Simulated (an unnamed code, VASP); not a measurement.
## One calculation of Re, two programs

```
Re
1.0
     2.76080    0.00000    0.00000
    -1.38040    2.39092    0.00000
     0.00000    0.00000    4.45820
Re
2
Direct
  0.66667 0.33333 0.75000
  0.33333 0.66667 0.25000
```

Alike in both runs: functional PBE; k mesh 8 × 8 × 5; occupations fermi-dirac, width 0.05 eV; non-collinear spin, spin-orbit coupling.

|  | VASP | unnamed code |
| --- | --- | --- |
| version | VASP 6.6.1 | unnamed code |
| potentials or method | VASP PAW PBE potentials, release 64 (Re) | unnamed-code PAW |
| plane-wave cutoff (eV) | 520 | 420 |
| valence electrons in the cell | 14 | 30 |
| task | single point | band structure |

|  | VASP | unnamed code | unnamed code less VASP |
| --- | --- | --- | --- |
| pressure (GPa) | 6.3 | 6.6 | +0.34 |
| traceless stress, the component that is largest in VASP (GPa) | 0.00 | 0.10 | +0.092 |

VASP's potentials hold 14 valence electrons a cell and the unnamed code's 30, so a difference there can come from the potentials and not from the codes.

Cost of the runs:

- unnamed code: 13 s of wall time on 2 threads of an Intel Xeon at 2.5 GHz (Skylake/Cascade Lake), started by `dft run input.yaml --threads 2 --pin off --max-ram 5632MiB --backend cpu --events-out ev --progress --plain --runs-dir out`.

Each run was timed once on a host shared with other jobs, which can slow it. A time includes anything else that the run computed. The unnamed code was a development build. These times show the scale of the cost.
